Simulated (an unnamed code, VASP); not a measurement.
Two plane-wave programs on Ti7Al24

The input INCAR:

```
SYSTEM = Ti7Al24
ALGO = Normal
EDIFF = 1E-6
ENCUT = 400
GGA = CA
GGA_COMPAT = .FALSE.
ISIF = 2
ISMEAR = 1
LASPH = .TRUE.
LCHARG = .FALSE.
LREAL = Auto
LWAVE = .FALSE.
NBANDS = 99
NELM = 120
PREC = Accurate
SIGMA = 0.1
```

Contents of KPOINTS:

```
k-points
0
G
  2 2 2
  0 0 0
```

Contents of POSCAR:

```
Ti7Al24
1.0
    7.6895028900      0.0000000000      0.0000000000
    0.0000000000      7.6895028900      0.0000000000
    0.0000000000      0.0000000000      8.6237151200
Ti Al
7 24
Direct
    0.0221028500     -0.0041721500     -0.0001884600
    0.0158543000      0.4950722100     -0.0001756800
    0.1235089300      0.4140751700      0.4997951300
    0.5066808500     -0.0025500600     -0.0001864100
    0.7647333200      0.1741673100      0.4998085900
    0.5087764400      0.4954844400     -0.0001818500
    0.7545688400      0.8103847200      0.4998115700
    0.0702995200     -0.0027935400      0.4998102400
    0.2642378200      0.2455858300     -0.0001923400
    0.0079608600      0.2444434900      0.2428248000
    0.2609165400     -0.0061420400      0.7682241300
    0.0079531500      0.2444644000      0.7567929100
    0.2609197900     -0.0061450600      0.2313974400
   -0.2056898400      0.4937460500      0.4998437500
    0.2623144200      0.7447193700     -0.0001896000
    0.0098938900      0.7346905700      0.2615029300
    0.2736061300      0.4957638100      0.7666019000
    0.0098878200      0.7346874800      0.7381288500
    0.2736153000      0.4957639000      0.2330155000
    0.4493254400     -0.0012732100      0.4998144000
    0.7612421800      0.2388065900     -0.0001805400
    0.5182824900      0.2414343900      0.2543212400
    0.7679819900     -0.0058370500      0.7673130300
    0.5182888200      0.2414424600      0.7453078200
    0.7679793200     -0.0058361800      0.2323122900
    0.4515311000      0.5774667400      0.4998087000
    0.7680224300      0.7521965100     -0.0001757200
    0.5210390500      0.7569466600      0.2371266900
    0.7548531000      0.4946547600      0.7848930200
    0.5210372500      0.7569434200      0.7625000400
    0.7548566000      0.4946442100      0.2147807900
```

Input for the unnamed code:

```yaml
crystal:
  lattice:
    - [7.68950289, 0.0, 0.0]
    - [0.0, 7.68950289, 0.0]
    - [0.0, 0.0, 8.62371512]
  atoms:
    - { symbol: Ti, position: [0.02210285, -0.00417215, -0.00018846] }
    - { symbol: Al, position: [0.07029952, -0.00279354, 0.49981024] }
    - { symbol: Al, position: [0.26423782, 0.24558583, -0.00019234] }
    - { symbol: Al, position: [0.00796086, 0.24444349, 0.2428248] }
    - { symbol: Al, position: [0.26091654, -0.00614204, 0.76822413] }
    - { symbol: Al, position: [0.00795315, 0.2444644, 0.75679291] }
    - { symbol: Al, position: [0.26091979, -0.00614506, 0.23139744] }
    - { symbol: Ti, position: [0.0158543, 0.49507221, -0.00017568] }
    - { symbol: Ti, position: [0.12350893, 0.41407517, 0.49979513] }
    - { symbol: Al, position: [-0.20568984, 0.49374605, 0.49984375] }
    - { symbol: Al, position: [0.26231442, 0.74471937, -0.0001896] }
    - { symbol: Al, position: [0.00989389, 0.73469057, 0.26150293] }
    - { symbol: Al, position: [0.27360613, 0.49576381, 0.7666019] }
    - { symbol: Al, position: [0.00988782, 0.73468748, 0.73812885] }
    - { symbol: Al, position: [0.2736153, 0.4957639, 0.2330155] }
    - { symbol: Ti, position: [0.50668085, -0.00255006, -0.00018641] }
    - { symbol: Ti, position: [0.76473332, 0.17416731, 0.49980859] }
    - { symbol: Al, position: [0.44932544, -0.00127321, 0.4998144] }
    - { symbol: Al, position: [0.76124218, 0.23880659, -0.00018054] }
    - { symbol: Al, position: [0.51828249, 0.24143439, 0.25432124] }
    - { symbol: Al, position: [0.76798199, -0.00583705, 0.76731303] }
    - { symbol: Al, position: [0.51828882, 0.24144246, 0.74530782] }
    - { symbol: Al, position: [0.76797932, -0.00583618, 0.23231229] }
    - { symbol: Ti, position: [0.50877644, 0.49548444, -0.00018185] }
    - { symbol: Ti, position: [0.75456884, 0.81038472, 0.49981157] }
    - { symbol: Al, position: [0.4515311, 0.57746674, 0.4998087] }
    - { symbol: Al, position: [0.76802243, 0.75219651, -0.00017572] }
    - { symbol: Al, position: [0.52103905, 0.75694666, 0.23712669] }
    - { symbol: Al, position: [0.7548531, 0.49465476, 0.78489302] }
    - { symbol: Al, position: [0.52103725, 0.75694342, 0.76250004] }
    - { symbol: Al, position: [0.7548566, 0.49464421, 0.21478079] }
basis:
  ecutwfc: 420
  xc_grid: 2
hamiltonian:
  xc: lda
  pseudopotentials: { kind: paw, paw: { folder: soft_1 } }
kpoints:
  mp_grid: { grid: [2, 2, 2] }
scf:
  occupations: { method: methfessel_paxton, width: 0.1 }
  max_iter: 160
output:
  forces: true
  eigenvalues: true
checkpoint:
  write: "../q0.top.lda.run"
  compress: false
  write_wavefunctions: false
  write_every: 100000
```

Alike in both runs: task single point; functional LDA; k mesh 2 × 2 × 2; occupations methfessel-paxton of order 1, width 0.1 eV; no spin polarisation.

|  | VASP | unnamed code |
| --- | --- | --- |
| version | VASP 6.6.1 | unnamed code |
| potentials or method | VASP PAW LDA potentials, release 64 (Ti_sv, Al) | plane-wave PAW DFT |
| plane-wave cutoff (eV) | 400 | 420 |
| valence electrons in the cell | 156 | 156 |

VASP gave:

| Quantity | Value |
| --- | --- |
| rms of the force components (eV/Å) | 0.042 |

Problem. Which values does the unnamed code return?

Solution. rms of the force components (eV/Å): 0.045.

The unnamed code warns that its potentials were made for another functional, while VASP's fit it. LDA's correlation is that of Perdew and Zunger in VASP and of Perdew and Wang (1992) in the unnamed code.

The k mesh is coarse, so the values compare programs but aren't converged.

Run times:

|  | unnamed code | VASP |
| --- | --- | --- |
| wall time | 12 s | not given |
| run on | 4 threads | 1 core |
| processor | Intel Xeon Platinum 8259CL (Skylake/Cascade Lake) | virtual AMD Turin |
| launch command | `dft run input.yaml --threads 4 --pin off --max-ram 9420MiB --backend cpu --events-out ev --progress --plain --runs-dir out` | `mpirun -np 1 vasp_std > vasp.out` |

Each time is that of a single run on a host shared with other jobs, which can slow it. A run may also have computed things that aren't shown. The unnamed code was a development build. These times show the scale of the cost.
